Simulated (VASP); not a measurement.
Input of a VASP 6.6.1 run:

INCAR

```
SYSTEM = Sr
PREC = Accurate
ENCUT = 500
EDIFF = 1E-6
ISMEAR = 0
SIGMA = 0.15
LREAL = .False.
LASPH = .True.
NELM = 120
ALGO = Normal
ISIF = 2
LWAVE = .False.
LCHARG = .False.
GGA = PS
NBANDS = 11
GGA_COMPAT = .False.
```

KPOINTS

```
regular mesh
0
Gamma
  14 14 14
  0 0 0
```

The input POSCAR:

```
Sr
1.0
   -2.3280000000      2.3280000000      2.4250000000
    2.3280000000     -2.3280000000      2.4250000000
    2.3280000000      2.3280000000     -2.4250000000
Sr
1
Direct
    0.0000000000      0.0000000000      0.0000000000
```

Potentials or basis: VASP PAW PBE potentials, release 64 (Sr_sv).

Run with:

```console
$ cat potpaw_PBE.64/Sr_sv/POTCAR > POTCAR
$ mpirun -np 1 vasp_std > vasp.out
```

Task: Estimate the pressure.

Result: -0.3 GPa.

Task: Predict the band gap on the k mesh.

Result: Zero (bands 5 and 6 overlap by 0.41 eV).

Stress tensor (GPa, compression positive):
```
-0.30  0.00  0.00
 0.00 -0.30  0.00
 0.00  0.00 -0.37
```

Caveat: the cell differs from its parent crystal (strain -0.040 along x and y, +0.000 along z); the PAW data sets were made with another functional, which shifts forces and pressure a little.

Time and hardware: the PBEsol single point behind this took 2.2 min (wall time) on one MPI rank of Intel Xeon 8481C. The host was shared with other jobs.
